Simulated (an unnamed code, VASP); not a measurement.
One calculation of Sn2Te3O, two programs

```
Sn Te O
1.0
     3.50961    2.02627    3.68868
    -3.50961    2.02627    3.68868
     0.00000   -4.05255    3.68868
Sn Te O
2 3 1
Direct
  0.13370 0.13370 0.13370
  0.86630 0.86630 0.86630
  0.00000 0.50000 0.50000
  0.50000 0.00000 0.50000
  0.50000 0.50000 0.00000
  0.50000 0.50000 0.50000
```

Change from the starting cell: species swapped into the Dy2Fe3Ni type (R-3m, No. 166).

Alike in both runs: functional PBE; k mesh 6 × 6 × 6; occupations gaussian, width 0.1 eV; no spin polarisation.

The unnamed code relaxed the structure, and its values are those at the end. VASP's run is a single point on that final structure, the one shown.

```csv
,VASP,unnamed code
version,VASP 6.6.1,unnamed code
potentials or method,"VASP PAW PBE potentials, release 64 (Sn_d, Te, O)","scalar-relativistic, plane waves, PAW"
plane-wave cutoff (eV),600,420
valence electrons in the cell,52,82
```

|  | VASP | unnamed code | unnamed code less VASP |
| --- | --- | --- | --- |
| gap on the k mesh at the Fermi level (eV) | none | none | - |
| pressure (GPa) | -0.1 | 0.0 | +0.09 |
| rms of the force components (eV/Å) | 0.003 | 0.003 | +0.0004 |

A gap of «none» marks a metal or a gap that the smearing closes. VASP's potentials hold 52 valence electrons a cell and the unnamed code's 82, so a difference there can come from the potentials and not from the codes.

Neither program's run includes spin-orbit coupling.

How long it took:

|  | unnamed code | VASP |
| --- | --- | --- |
| wall time | 14 s | not given |
| run on | 1 thread | 1 core |
| processor | AMD EPYC 9R45 (Zen 5) | Intel Xeon 6975P-C (Granite Rapids) |
| launch command | `dft run input.yaml --threads 1 --pin off --max-ram 2560MiB --backend cpu --events-out ev --progress --plain --runs-dir out` | `mpirun -np 1 vasp_std > vasp.out` |

Each run was timed once on a shared host, so it is rough. The unnamed code's time covers its whole relaxation, of 2 steps. The unnamed code was a development build.
